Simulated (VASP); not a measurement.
# Al2InSb3 (P3m1) in VASP: notebook, part 2 of 3

VASP 6.6.1. Earlier steps stand in the parts before.

## Step 3: Single point, PBE

This run uses another cell than the first one, of 32.14 Å³/atom.

The input, INCAR:

```
SYSTEM = Al2InSb3
PREC     = Accurate       ! precision mode
ENCUT    = 520            ! plane-wave cutoff, eV
EDIFF    = 1E-6           ! SCF threshold, eV
ISMEAR   = 0              ! smearing method
SIGMA    = 0.02           ! smearing width, eV
LREAL    = .FALSE.        ! projectors in reciprocal space
LASPH    = .TRUE.         ! aspherical terms in the spheres
NELM     = 60             ! most SCF steps
ALGO     = Normal         ! electronic algorithm
ISIF     = 2              ! what is computed and relaxed
LWAVE    = .FALSE.        ! write WAVECAR
LCHARG   = .FALSE.        ! write CHGCAR
GGA      = PE             ! functional
NBANDS   = 26             ! bands
```

The input, KPOINTS:

```
Automatic mesh
0
G
  12 12 4
  0 0 0
```

The input, POSCAR:

```
Al2InSb3
1.0
    4.4933263943      0.0000000000      0.0000000000
   -2.2466631971      3.8913348049      0.0000000000
    0.0000000000      0.0000000000     11.0271845000
Al In Sb
2 1 3
Direct
    0.3333333333      0.6666666667      0.4110930000
    0.6666666667      0.3333333333      0.0882310000
    0.0000000000      0.0000000000      0.7516650000
    0.0000000000      0.0000000000      0.0111340000
    0.3333333333      0.6666666667      0.6545420000
    0.6666666667      0.3333333333      0.3333350000
```

Potentials or basis: VASP PAW PBE potentials, release 64 (Al, In_d, Sb).

The run is started by

```
> cat potpaw_PBE.64/Al/POTCAR potpaw_PBE.64/In_d/POTCAR potpaw_PBE.64/Sb/POTCAR > POTCAR
> mpirun -np 1 vasp_std > vasp.out
```

OUTCAR:

```text
SYSTEM = Al2InSb3
   PREC = Accurate
   ENCUT = 520
   EDIFF = 1E-6
   ISMEAR = 0
   LREAL = .FALSE.
   LASPH = .TRUE.
   NELM = 60
   ISIF = 2
   GGA = PE

 ion  position               nearest neighbor table
   1  0.333  0.667  0.411-   5 2.68   6 2.73   6 2.73   6 2.73
   2  0.667  0.333  0.088-   6 2.70   4 2.73   4 2.73   4 2.73
   3  0.000  0.000  0.752-   5 2.81   5 2.81   5 2.81   4 2.86
   4  0.000  0.000  0.011-   2 2.73   2 2.73   2 2.73   3 2.86
   5  0.333  0.667  0.655-   1 2.68   3 2.81   3 2.81   3 2.81
   6  0.667  0.333  0.333-   2 2.70   1 2.73   1 2.73   1 2.73

  LATTYP: Found a hexagonal cell.
 ALAT       =     4.4933263943
 C/A-ratio  =     2.4541249694

  Lattice vectors:

 A1 = (   4.4933263943,   0.0000000000,   0.0000000000)
 A2 = (  -2.2466631971,   3.8913348049,   0.0000000000)
 A3 = (   0.0000000000,   0.0000000000,  11.0271845000)

Analysis of symmetry for initial positions (statically):
=====================================================================
 Subroutine PRICEL returns:
 Original cell was already a primitive cell.

 Routine SETGRP: Setting up the symmetry group for a
 hexagonal supercell.

 Subroutine GETGRP returns: Found  6 space group operations
 (whereof  6 operations were pure point group operations)
 out of a pool of 24 trial point group operations.

The static configuration has the point symmetry C_3v.

Analysis of symmetry for dynamics (positions and initial velocities):
=====================================================================
 Subroutine PRICEL returns:
 Original cell was already a primitive cell.

 Routine SETGRP: Setting up the symmetry group for a
 hexagonal supercell.

 Subroutine GETGRP returns: Found  6 space group operations
 (whereof  6 operations were pure point group operations)
 out of a pool of 24 trial point group operations.

The dynamic configuration has the point symmetry C_3v.

 Subroutine INISYM returns: Found  6 space group operations
 (whereof  6 operations are pure point group operations),
 and found     1 'primitive' translations

----------------------------------------------------------------------------------------

                                     Primitive cell

  volume of cell :     192.8107

  direct lattice vectors                    reciprocal lattice vectors
     4.493326394  0.000000000  0.000000000     0.222552272  0.128490614  0.000000000
    -2.246663197  3.891334805  0.000000000     0.000000000  0.256981229  0.000000000
     0.000000000  0.000000000 11.027184500     0.000000000  0.000000000  0.090684979

  length of vectors
     4.493326394  4.493326394 11.027184500     0.256981229  0.256981229  0.090684979

  position of ions in fractional coordinates (direct lattice)
     0.333333333  0.666666667  0.411093000
     0.666666667  0.333333333  0.088231000
     0.000000000  0.000000000  0.751665000
     0.000000000  0.000000000  0.011134000
     0.333333333  0.666666667  0.654542000
     0.666666667  0.333333333  0.333335000

  ion indices of the primitive-cell ions
   primitive index   ion index
                 1           1
                 2           2
[... 28 lines left out ...]

 Found     69 irreducible k-points:

 Following reciprocal coordinates:
            Coordinates               Weight
  0.000000  0.000000  0.000000      1.000000
  0.083333  0.000000  0.000000      6.000000
  0.166667  0.000000  0.000000      6.000000
  0.250000 -0.000000  0.000000      6.000000
  0.333333  0.000000  0.000000      6.000000
  0.416667  0.000000  0.000000      6.000000
[... 16 lines left out ...]
  0.166667  0.000000  0.250000      6.000000
  0.000000  0.166667  0.250000      6.000000
 [... further k-points ...]
   k-points           NKPTS =     69   k-points in BZ     NKDIM =     69   number of bands    NBANDS=     26
   number of dos      NEDOS =    301   number of ions     NIONS =      6
   total plane-waves  NPLWV = 108864
   dimension x,y,z NGX =    36 NGY =   36 NGZ =   84
   dimension x,y,z NGXF=    72 NGYF=   72 NGZF=  168
   ions per type =               2   1   3
   NGX,Y,Z   is equivalent  to a cutoff of  13.32, 13.32, 12.66 a.u.
   NGXF,Y,Z  is equivalent  to a cutoff of  26.64, 26.64, 25.33 a.u.
 SYSTEM =  Al2InSb3
   PREC   = accura    normal or accurate (medium, high low for compatibility)
   ISTART =      0    job   : 0-new  1-cont  2-samecut
   ICHARG =      2    charge: 1-file 2-atom 10-const
   ISPIN  =      1    spin polarized calculation?
   LNONCOLLINEAR =      F non collinear calculations
   LSORBIT =      F    spin-orbit coupling
   LASPH  =      T    aspherical Exc in radial PAW
   ENCUT  =  520.0 eV  38.22 Ry    6.18 a.u.   8.35  8.35 20.50*2*pi/ulx,y,z
   NELM   =     60;   NELMIN=  2; NELMDL= -5     # of ELM steps
   EDIFF  = 0.1E-05   stopping-criterion for ELM
   LREAL  =      F    real-space projection
   EDIFFG = 0.1E-04   stopping-criterion for IOM
   NSW    =      0    number of steps for IOM
   IBRION =     -1    ionic relax: 0-MD 1-quasi-New 2-CG
   NFREE  =      0    steps in history (QN), initial steepest desc. (CG)
   ISIF   =      2    stress and relaxation
   ISYM   =      2    0-nonsym 1-usesym 2-fastsym
   POTIM  = 0.5000    time-step for ionic-motion
   TEBEG  =    0.0;   TEEND  =   0.0 temperature during run
   PSTRESS=    0.0 pullay stress
   NELECT =      34.0000    total number of electrons
   NUPDOWN=      -1.0000    fix difference up-down
   EMIN   =  10.00;   EMAX   =-10.00  energy-range for DOS
   EFERMI =   0.00;   METHOD = LEGACY
   ISMEAR =     0;   SIGMA  =   0.02  broadening in eV -4-tet -1-fermi 0-gaus
   EFERMI_NEDOS =   21; number of points for ismear=-14 and -15
   IALGO  =     38    algorithm
   IMIX   =      4    mixing-type and parameters
     AMIX     =   0.40;   BMIX     =  1.00
     AMIX_MAG =   1.60;   BMIX_MAG =  1.00
  volume/ion in A,a.u.               =      32.14       216.86
  Fermi-wavevector in a.u.,A,eV,Ry     =   0.918031  1.734827 11.466733  0.842781
  Thomas-Fermi vector in A             =   2.043067
   LORBIT       =      0    0 simple, 1 ext, 2 COOP (PROOUT), +10 PAW based schemes
   GGA     = PE    functional components
   LHFCALC =     F    Hartree Fock is set to
   AEXX    =    0.0000 exact exchange contribution
   IVDW    =     0    specifies the selected vdW correction
   LEPSILON=     F    determine dielectric tensor
   LRPA    =     F    only Hartree local field effects (RPA)
 non-spin polarized calculation
 Gauss-broadening in eV      SIGMA  =   0.02
  energy-cutoff  :      520.00
  volume of cell :      192.81
 maximum number of plane-waves:      5231
 NGX is ok and might be reduce to    36

 number of electron      34.0000000 magnetization

 Free energy of the ion-electron system (eV)
  ---------------------------------------------------
  ext. energy  EPLUGINS =         0.00000000
  ---------------------------------------------------
  free energy    TOTEN  =       -23.28822428 eV

  energy without entropy =      -23.28822428  energy(sigma->0) =      -23.28822428

 E-fermi :   4.7048     XC(G=0):  -8.4719

 val. band max:        4.5950891545   @ k =   0.0000   0.0000   0.0000
 cond. band min:       5.0424695823   @ k =   0.0000   0.0000   0.0000
 fundamental gap:      0.4473804278
 Fermi energy:         4.7047744448

 k-point     1 :       0.0000    0.0000    0.0000
  band No.  band energies     occupation
      1      -9.8563      2.00000
      2      -9.8391      2.00000
      3      -9.8391      2.00000
      4      -9.7656      2.00000
      5      -9.7656      2.00000
      6      -5.9998      2.00000
[... 685 lines left out ...]
     25       8.5251      0.00000
     26       8.7074      0.00000

 [... further k-points ...]

------------------------ aborting loop because EDIFF is reached ----------------------------------------

  FORCE on cell =-STRESS in cart. coord.  units (eV):
  Direction    XX          YY          ZZ          XY          YZ          ZX
  --------------------------------------------------------------------------------------
  -------------------------------------------------------------------------------------
  Total        0.1236904      0.1236904      0.1251902      0.0000000      0.0000000      0.0000000
  in kB        1.0278163      1.0278163      1.0402791      0.0000000      0.0000000      0.0000000
  external PRESSURE =       1.0319705 kB  Pullay stress =       0.0000000 kB

 VOLUME and BASIS-vectors are now :
 -----------------------------------------------------------------------------
  energy-cutoff  :      520.00
  volume of cell :      192.81
      direct lattice vectors                 reciprocal lattice vectors
     4.493326394  0.000000000  0.000000000     0.222552272  0.128490614  0.000000000
    -2.246663197  3.891334805  0.000000000     0.000000000  0.256981229  0.000000000
     0.000000000  0.000000000 11.027184500     0.000000000  0.000000000  0.090684979

 POSITION                                       TOTAL-FORCE (eV/Angst)
 -----------------------------------------------------------------------------------
     -0.00000      2.59422      4.53320        -0.000000     -0.000000     -0.008111
      2.24666      1.29711      0.97294        -0.000000      0.000000     -0.000923
      0.00000      0.00000      8.28875         0.000000      0.000000     -0.002015
      0.00000      0.00000      0.12278         0.000000     -0.000000     -0.012156
     -0.00000      2.59422      7.21776         0.000000     -0.000000      0.017565
      2.24666      1.29711      3.67575        -0.000000      0.000000      0.005640
 -----------------------------------------------------------------------------------
    total drift:                               -0.000000      0.000000     -0.000179

  FREE ENERGIE OF THE ION-ELECTRON SYSTEM (eV)
  ---------------------------------------------------
  free  energy   TOTEN  =       -23.2882242788 eV

  energy  without entropy=      -23.2882242788  energy(sigma->0) =      -23.28822428
```

Run time: 11 min. Hardware: 1 thread of Intel Xeon 8259CL, shared host; peak memory 0.55 GiB.

Results:

| Quantity | Value |
| --- | --- |
| Free energy | -23.2882 eV |
| Pressure | 0.1 GPa |
| Largest force | 0.018 eV/Å |
| Band gap on the k mesh | 0.45 eV |

Forces in eV/Å, atoms in the order of the input:
```
Al   0.000  0.000 -0.008
Al   0.000  0.000 -0.001
In   0.000  0.000 -0.002
Sb   0.000  0.000 -0.012
Sb   0.000  0.000  0.018
Sb   0.000  0.000  0.006
```

Levels at points of the mesh, in eV from the valence-band top:
| k point | band 13 | band 14 | band 15 | band 16 | band 17 | band 18 | band 19 | band 20 | band 21 | band 22 |
| --- | --- | --- | --- | --- | --- | --- | --- | --- | --- | --- |
| (0.00, 0.00, 0.00) | -0.80 | -0.80 | -0.22 | 0.00 | 0.00 | 0.45 | 0.80 | 1.18 | 2.82 | 2.82 |
| (0.50, 0.00, 0.00) | -2.30 | -2.27 | -2.16 | -1.56 | -1.23 | 1.12 | 1.23 | 1.74 | 2.00 | 3.51 |
| (0.00, 0.00, 0.50) | -1.15 | -0.66 | -0.66 | -0.13 | -0.13 | 0.74 | 1.19 | 1.55 | 3.13 | 3.13 |
| (0.50, 0.00, 0.50) | -2.70 | -2.18 | -1.89 | -1.06 | -0.97 | 0.75 | 1.22 | 1.68 | 2.63 | 2.66 |

Caveat: semilocal functionals underestimate gaps, and a narrow one can read as zero; spin-orbit coupling is left out, which moves the levels of the heavy elements.

(Continued in part 3 of 3.)
